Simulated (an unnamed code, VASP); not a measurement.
Two plane-wave programs on Ga

INCAR

```
PREC = Accurate ; ENCUT = 600
EDIFF = 1E-7 ; ISMEAR = -1
SIGMA = 0.1 ; LREAL = F
LASPH = T ; NELM = 100
ALGO = Normal ; ISIF = 3
LWAVE = F ; LCHARG = F
GGA = PE ; IBRION = 2
NSW = 60 ; EDIFFG = -0.005
```

KPOINTS

```
regular mesh
0
Gamma
  14 14 8
```

The input POSCAR:

```
Ga
1.0
    3.0031658500      0.0000000000      0.0000000000
   -1.5015829250      2.6008179178      0.0000000000
    0.0000000000      0.0000000000      4.8651286769
Ga
2
Direct
    0.3333333333      0.6666666667      0.2500000000
    0.6666666667      0.3333333333      0.7500000000
```

Input for the unnamed code:

```yaml
crystal:
  lattice:
    - [3.00316585, 0.0, 0.0]
    - [-1.501582925, 2.6008179178, 0.0]
    - [0.0, 0.0, 4.8651286769]
  atoms:
    - { symbol: Ga, position: [0.3333333333, 0.6666666667, 0.25] }
    - { symbol: Ga, position: [0.6666666667, 0.3333333333, 0.75] }
kpoints:
  mp_grid: { grid: [14, 14, 8] }
scf:
  occupations: { method: fermi_dirac, width: 0.1 }
hamiltonian:
  xc: pbe
  pseudopotentials: { kind: paw }
output:
  forces: true
  stress: true
relax:
  f_tol: 0.005
  max_steps: 40
  cell: {}
```

Alike in both runs: task relaxation of cell and atoms; functional PBE; k mesh 14 × 14 × 8; occupations fermi-dirac, width 0.1 eV; no spin polarisation.

```csv
,VASP,unnamed code
version,VASP 6.6.1,unnamed code
potentials or method,"VASP PAW PBE potentials, release 64 (Ga_d)","PAW with the unnamed code's default frozen-core files, scalar-relativistic"
plane-wave cutoff (eV),600,420
valence electrons in the cell,26,26
```

The unnamed code gave:

```
relaxed volume (Å³/atom)                                                      : 19.11
relaxed length of the cell vector where the two differ most in proportion (Å) : 5.043
```

Question: Which values does VASP return?

Answer: Relaxed volume (Å³/atom): 19.12; relaxed length of the cell vector where the two differ most in proportion (Å): 5.046.

Run times:

- unnamed code: 12 s of wall time on 1 thread of an Intel Xeon 6975P-C (Granite Rapids), started by `dft run input.yaml --threads 1 --pin off --max-ram 2048MiB --backend cpu --events-out ev --progress --plain --runs-dir out`.

Each run was timed once on a shared host, so it is rough. The unnamed code's time covers its whole relaxation, of 7 steps. The unnamed code was a development build.
